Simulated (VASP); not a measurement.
# FrF in VASP: a series of runs

FrF is run at these levels: r2SCAN, PBE; tasks: single point.

Program: VASP 6.6.1. These are calculated values, not measurements. Logs are shortened: lines on timing, memory, paths and dates and some standing lists are left out, and cuts for length are marked.

**1. The cell of the first run**

It takes space group Pm-3m (No. 221, cubic). Conventional cell: a = 3.815 Å, b = 3.815 Å, c = 3.815 Å, α = 90.00°, β = 90.00°, γ = 90.00°. Within 4.3 Å of Fr (site symmetry m-3m) lie 8 F at 3.30 Å and 6 Fr at 3.82 Å. Within 4.3 Å of F (site symmetry m-3m) lie 8 Fr at 3.30 Å and 6 F at 3.82 Å.

**2. Single point, r2SCAN**

POSCAR reads:

```
FrF
1.0
    3.8152046831      0.0000000000      0.0000000000
    0.0000000000      3.8152046831      0.0000000000
    0.0000000000      0.0000000000      3.8152046831
Fr F
1 1
Direct
    0.0000000000      0.0000000000      0.0000000000
    0.5000000000      0.5000000000      0.5000000000
```

INCAR.step1 reads:

```
  PREC = Accurate
  ENCUT = 660
  ISMEAR = 0
  SIGMA = 0.05
  LREAL = F
  LASPH = T
  NELM = 120
  NBANDS = 15
  GGA = PE
  ALGO = Normal
  EDIFF = 1E-5
  LWAVE = T
  LCHARG = F
  GGA_COMPAT = F
```

INCAR.step2 reads:

```
  PREC = Accurate
  ENCUT = 660
  EDIFF = 1E-6
  ISMEAR = 0
  SIGMA = 0.05
  LREAL = F
  LASPH = T
  NELM = 120
  ALGO = Normal
  ISIF = 2
  LWAVE = F
  LCHARG = F
  METAGGA = R2SCAN
  LMIXTAU = T
  NBANDS = 15
  ISTART = 1
  GGA_COMPAT = F
```

KPOINTS reads:

```
Automatic mesh
0
Gamma
  10 10 10
```

Potentials or basis: VASP PAW PBE potentials, release 64 (Fr_sv, F).

Command:

```sh
$ cat potpaw_PBE.64/Fr_sv/POTCAR potpaw_PBE.64/F/POTCAR > POTCAR
$ cp INCAR.step1 INCAR
$ mpirun -np 1 vasp_std > vasp.out
$ cp INCAR.step2 INCAR
$ mpirun -np 1 vasp_std > vasp.out
```

OUTCAR:

```text
PREC = Accurate
   ENCUT = 660
   EDIFF = 1E-6
   ISMEAR = 0
   LREAL = F
   LASPH = T
   NELM = 120
   ISIF = 2
   METAGGA = R2SCAN
   ISTART = 1

 ion  position               nearest neighbor table
   1  0.000  0.000  0.000-
   2  0.500  0.500  0.500-

  LATTYP: Found a simple cubic cell.
 ALAT       =     3.8152046831

  Lattice vectors:

 A1 = (   3.8152046831,   0.0000000000,   0.0000000000)
 A2 = (   0.0000000000,   3.8152046831,   0.0000000000)
 A3 = (   0.0000000000,   0.0000000000,   3.8152046831)

Analysis of symmetry for initial positions (statically):
=====================================================================
 Subroutine PRICEL returns:
 Original cell was already a primitive cell.

 Routine SETGRP: Setting up the symmetry group for a
 simple cubic supercell.

 Subroutine GETGRP returns: Found 48 space group operations
 (whereof 48 operations were pure point group operations)
 out of a pool of 48 trial point group operations.

The static configuration has the point symmetry O_h .

Analysis of symmetry for dynamics (positions and initial velocities):
=====================================================================
 Subroutine PRICEL returns:
 Original cell was already a primitive cell.

 Routine SETGRP: Setting up the symmetry group for a
 simple cubic supercell.

 Subroutine GETGRP returns: Found 48 space group operations
 (whereof 48 operations were pure point group operations)
 out of a pool of 48 trial point group operations.

The dynamic configuration has the point symmetry O_h .

 Subroutine INISYM returns: Found 48 space group operations
 (whereof 48 operations are pure point group operations),
 and found     1 'primitive' translations

----------------------------------------------------------------------------------------

                                     Primitive cell

  volume of cell :      55.5333

  direct lattice vectors                    reciprocal lattice vectors
     3.815204683  0.000000000  0.000000000     0.262109135  0.000000000  0.000000000
     0.000000000  3.815204683  0.000000000     0.000000000  0.262109135  0.000000000
     0.000000000  0.000000000  3.815204683     0.000000000  0.000000000  0.262109135

  length of vectors
     3.815204683  3.815204683  3.815204683     0.262109135  0.262109135  0.262109135

  position of ions in fractional coordinates (direct lattice)
     0.000000000  0.000000000  0.000000000
     0.500000000  0.500000000  0.500000000

  ion indices of the primitive-cell ions
   primitive index   ion index
                 1           1
                 2           2

----------------------------------------------------------------------------------------

 KPOINTS: Automatic mesh

Automatic generation of k-mesh.
 Grid dimensions read from file:
 generate k-points for:   10   10   10

 Generating k-lattice:

  Cartesian coordinates                     Fractional coordinates (reciprocal lattice)
     0.026210914  0.000000000  0.000000000     0.100000000  0.000000000  0.000000000
     0.000000000  0.026210914  0.000000000     0.000000000  0.100000000  0.000000000
     0.000000000  0.000000000  0.026210914     0.000000000  0.000000000  0.100000000

  Length of vectors
     0.026210914  0.026210914  0.026210914

  Shift w.r.t. Gamma in fractional coordinates (k-lattice)
     0.000000000  0.000000000  0.000000000

 Subroutine IBZKPT returns following result:
 ===========================================

 Found     56 irreducible k-points:

 Following reciprocal coordinates:
            Coordinates               Weight
  0.000000  0.000000  0.000000      1.000000
  0.100000  0.000000  0.000000      6.000000
  0.200000  0.000000  0.000000      6.000000
  0.300000  0.000000  0.000000      6.000000
  0.400000  0.000000  0.000000      6.000000
  0.500000  0.000000  0.000000      3.000000
[... 16 lines left out ...]
  0.200000  0.100000  0.100000     24.000000
  0.300000  0.100000  0.100000     24.000000
 [... further k-points ...]
   k-points           NKPTS =     56   k-points in BZ     NKDIM =     56   number of bands    NBANDS=     15
   number of dos      NEDOS =    301   number of ions     NIONS =      2
   total plane-waves  NPLWV =  32768
   dimension x,y,z NGX =    32 NGY =   32 NGZ =   32
   dimension x,y,z NGXF=    64 NGYF=   64 NGZF=   64
   ions per type =               1   1
   NGX,Y,Z   is equivalent  to a cutoff of  13.94, 13.94, 13.94 a.u.
   NGXF,Y,Z  is equivalent  to a cutoff of  27.89, 27.89, 27.89 a.u.
 SYSTEM =  unknown system
   PREC   = accura    normal or accurate (medium, high low for compatibility)
   ISTART =      1    job   : 0-new  1-cont  2-samecut
   ICHARG =      0    charge: 1-file 2-atom 10-const
   ISPIN  =      1    spin polarized calculation?
   LNONCOLLINEAR =      F non collinear calculations
   LSORBIT =      F    spin-orbit coupling
   LASPH  =      T    aspherical Exc in radial PAW
   ENCUT  =  660.0 eV  48.51 Ry    6.96 a.u.   7.99  7.99  7.99*2*pi/ulx,y,z
   NELM   =    120;   NELMIN=  2; NELMDL=  0     # of ELM steps
   EDIFF  = 0.1E-05   stopping-criterion for ELM
   LREAL  =      F    real-space projection
   EDIFFG = 0.1E-04   stopping-criterion for IOM
   NSW    =      0    number of steps for IOM
   IBRION =     -1    ionic relax: 0-MD 1-quasi-New 2-CG
   NFREE  =      0    steps in history (QN), initial steepest desc. (CG)
   ISIF   =      2    stress and relaxation
   ISYM   =      2    0-nonsym 1-usesym 2-fastsym
   POTIM  = 0.5000    time-step for ionic-motion
   TEBEG  =    0.0;   TEEND  =   0.0 temperature during run
   PSTRESS=    0.0 pullay stress
   NELECT =      16.0000    total number of electrons
   NUPDOWN=      -1.0000    fix difference up-down
   EMIN   =  10.00;   EMAX   =-10.00  energy-range for DOS
[... 5 lines left out ...]
     AMIX     =   0.40;   BMIX     =  1.00
     AMIX_MAG =   1.60;   BMIX_MAG =  1.00
  volume/ion in A,a.u.               =      27.77       187.38
  Fermi-wavevector in a.u.,A,eV,Ry     =   1.081260  2.043286 15.906900  1.169124
  Thomas-Fermi vector in A             =   2.217272
   LORBIT       =      0    0 simple, 1 ext, 2 COOP (PROOUT), +10 PAW based schemes
   METAGGA = R2SCAN    functional components
   LHFCALC =     F    Hartree Fock is set to
   AEXX    =    0.0000 exact exchange contribution
   IVDW    =     0    specifies the selected vdW correction
   LEPSILON=     F    determine dielectric tensor
   LRPA    =     F    only Hartree local field effects (RPA)
 non-spin polarized calculation
 Gauss-broadening in eV      SIGMA  =   0.05
  energy-cutoff  :      660.00
  volume of cell :       55.53
 maximum number of plane-waves:      2184
 NGX is ok and might be reduce to    32
   NGX = 15   NGY = 15   NGZ = 15

 number of electron      16.0000000 magnetization

 Free energy of the ion-electron system (eV)
  ---------------------------------------------------
  ext. energy  EPLUGINS =         0.00000000
  ---------------------------------------------------
  free energy    TOTEN  =       -70.84824773 eV

  energy without entropy =      -70.84824773  energy(sigma->0) =      -70.84824773

 E-fermi :  -0.7357     XC(G=0):  -9.1980

 val. band max:       -1.0119901609   @ k =   0.0000   0.0000   0.0000
 cond. band min:       4.7213313603   @ k =   0.0000   0.0000   0.0000
 fundamental gap:      5.7333215212
 Fermi energy:        -0.7356881997

 k-point     1 :       0.0000    0.0000    0.0000
  band No.  band energies     occupation
      1     -22.6649      2.00000
      2     -20.7857      2.00000
      3      -5.1611      2.00000
      4      -5.1611      2.00000
      5      -5.1611      2.00000
      6      -1.0120      2.00000
      7      -1.0120      2.00000
      8      -1.0120      2.00000
      9       4.7213      0.00000
     10       5.8282      0.00000
     11       5.8282      0.00000
     12      13.3440      0.00000
     13      13.3440      0.00000
     14      13.3440      0.00000
     15      14.0005      0.00000

 k-point     2 :       0.1000    0.0000    0.0000
  band No.  band energies     occupation
      1     -22.6450      2.00000
      2     -20.7924      2.00000
      3      -5.3564      2.00000
      4      -5.1311      2.00000
      5      -5.1311      2.00000
      6      -1.1093      2.00000
      7      -1.0360      2.00000
      8      -1.0360      2.00000
      9       5.0054      0.00000
     10       5.8960      0.00000
     11       6.1900      0.00000
     12      12.5991      0.00000
     13      12.5991      0.00000
     14      13.3933      0.00000
     15      13.4925      0.00000

 k-point     3 :       0.2000    0.0000    0.0000
  band No.  band energies     occupation
      1     -22.5917      2.00000
      2     -20.8112      2.00000
      3      -5.8264      2.00000
      4      -5.0501      2.00000
      5      -5.0501      2.00000
      6      -1.3246      2.00000
      7      -1.1019      2.00000
      8      -1.1019      2.00000
      9       5.5573      0.00000
     10       6.0898      0.00000
     11       7.3527      0.00000
     12      11.7141      0.00000
     13      11.7141      0.00000
     14      12.4860      0.00000
     15      13.4257      0.00000
[... 343 lines left out ...]
 k-point    23 :       0.2000    0.1000    0.1000
  band No.  band energies     occupation
      1     -22.5555      2.00000
      2     -20.8186      2.00000
      3      -5.8008      2.00000
      4      -5.2501      2.00000
      5      -5.2242      2.00000
      6      -1.3984      2.00000
      7      -1.1236      2.00000
      8      -1.0694      2.00000
      9       6.1049      0.00000
     10       6.6073      0.00000
     11       7.4932      0.00000
     12      10.8098      0.00000
     13      10.9935      0.00000
     14      11.9483      0.00000
     15      13.6085      0.00000

 k-point    24 :       0.3000    0.1000    0.1000
  band No.  band energies     occupation
      1     -22.4898      2.00000
      2     -20.8390      2.00000
      3      -6.3291      2.00000
      4      -5.1706      2.00000
      5      -5.1392      2.00000
      6      -1.4945      2.00000
      7      -1.2234      2.00000
      8      -1.1271      2.00000
      9       6.5990      0.00000
     10       6.8781      0.00000
     11       8.9015      0.00000
     12      10.0259      0.00000
     13      10.5439      0.00000
     14      11.9536      0.00000
     15      12.7877      0.00000

 [... further k-points ...]

------------------------ aborting loop because EDIFF is reached ----------------------------------------

  FORCE on cell =-STRESS in cart. coord.  units (eV):
  Direction    XX          YY          ZZ          XY          YZ          ZX
  --------------------------------------------------------------------------------------
  -------------------------------------------------------------------------------------
  Total       -0.4986478     -0.4986478     -0.4986478      0.0000000      0.0000000      0.0000000
  in kB      -14.3863598    -14.3863598    -14.3863598      0.0000000      0.0000000      0.0000000
  external PRESSURE =     -14.3863598 kB  Pullay stress =       0.0000000 kB

 VOLUME and BASIS-vectors are now :
 -----------------------------------------------------------------------------
  energy-cutoff  :      660.00
  volume of cell :       55.53
      direct lattice vectors                 reciprocal lattice vectors
     3.815204683  0.000000000  0.000000000     0.262109135  0.000000000  0.000000000
     0.000000000  3.815204683  0.000000000     0.000000000  0.262109135  0.000000000
     0.000000000  0.000000000  3.815204683     0.000000000  0.000000000  0.262109135

 POSITION                                       TOTAL-FORCE (eV/Angst)
 -----------------------------------------------------------------------------------
      0.00000      0.00000      0.00000         0.000000      0.000000      0.000000
      1.90760      1.90760      1.90760         0.000000      0.000000      0.000000
 -----------------------------------------------------------------------------------
    total drift:                                0.000000      0.000000     -0.000000

  FREE ENERGIE OF THE ION-ELECTRON SYSTEM (eV)
  ---------------------------------------------------
  free  energy   TOTEN  =       -70.8482477263 eV

  energy  without entropy=      -70.8482477263  energy(sigma->0) =      -70.84824773
```

Wall time 69 s (1 thread of Intel Xeon 6975P-C (Granite Rapids), shared host); peak memory 0.25 GiB.

Results:

- Free energy: -70.8482 eV
- Pressure: -1.4 GPa
- Band gap on the k mesh: 5.73 eV

Levels at points of the mesh, in eV from the valence-band top:
```tsv
k point	band 5	band 6	band 7	band 8	band 9	band 10	band 11	band 12
(0.00, 0.00, 0.00)	-4.15	0.00	0.00	0.00	5.73	6.84	6.84	14.36
(0.50, 0.00, 0.00)	-3.81	-0.74	-0.29	-0.29	7.80	7.86	11.47	11.48
(0.50, 0.50, 0.00)	-3.59	-0.21	-0.10	-0.10	6.77	7.92	11.13	11.13
(0.50, 0.50, 0.50)	-5.40	-0.78	-0.78	-0.78	8.53	8.53	8.53	13.67
```

Caveat: the PAW data sets were made with another functional, which shifts forces and pressure a little; spin-orbit coupling is left out, which moves the levels of the heavy elements. A k mesh can miss the band edges.

**3. Single point, PBE**

INCAR reads:

```
PREC = Accurate ; ENCUT = 600
EDIFF = 1E-6 ; ISMEAR = 0
SIGMA = 0.05 ; LREAL = False
LASPH = True ; NELM = 120
ALGO = Normal ; ISIF = 2
LWAVE = False ; LCHARG = False
GGA = PE ; NBANDS = 15
GGA_COMPAT = False
```

KPOINTS is that of step 2.

POSCAR: that of step 2 with these lines changed.

```diff
@@ -8,3 +8,3 @@
 Direct
-    0.0000000000      0.0000000000      0.0000000000
+    0.0209687308      0.0000000000      0.0000000000
     0.5000000000      0.5000000000      0.5000000000
```

Potentials or basis: VASP PAW PBE potentials, release 64 (Fr_sv, F).

Command:

```sh
$ cat potpaw_PBE.64/Fr_sv/POTCAR potpaw_PBE.64/F/POTCAR > POTCAR
$ mpirun -np 1 vasp_std > vasp.out
```

It took 46 s on 1 thread of Intel Xeon 6975P-C (Granite Rapids), shared host; peak memory 0.3 GiB.

The run converged. Its results:

```
Free energy            : -7.4083 eV
Pressure               : -0.2 GPa
Largest force          : 0.006 eV/Å
Band gap on the k mesh : 4.88 eV
```

Forces on the atoms (eV/Å):
```
Fr  -0.006  0.000  0.000
F    0.006  0.000  0.000
```

Levels at points of the mesh, in eV from the valence-band top:
```tsv
k point	band 4	band 5	band 6	band 7	band 8	band 9	band 10	band 11	band 12	band 13
(0.00, 0.00, 0.00)	-4.13	-4.13	-0.01	0.00	0.00	4.88	6.19	6.20	13.48	13.48
(0.50, 0.00, 0.00)	-3.79	-3.79	-0.78	-0.28	-0.28	7.07	7.11	10.69	10.69	10.74
(0.00, 0.50, 0.00)	-3.79	-3.79	-0.77	-0.29	-0.28	7.06	7.11	10.52	10.70	10.75
(0.50, 0.50, 0.00)	-5.80	-3.58	-0.21	-0.10	-0.10	6.12	7.13	10.35	10.36	12.06
(0.00, 0.50, 0.50)	-5.81	-3.58	-0.21	-0.10	-0.10	6.13	7.12	10.35	10.35	12.06
(0.50, 0.50, 0.50)	-5.36	-5.36	-0.79	-0.79	-0.79	7.86	7.86	7.88	12.63	14.16
```

Caveat: spin-orbit coupling is left out, which moves the levels of the heavy elements. A k mesh can miss the band edges.
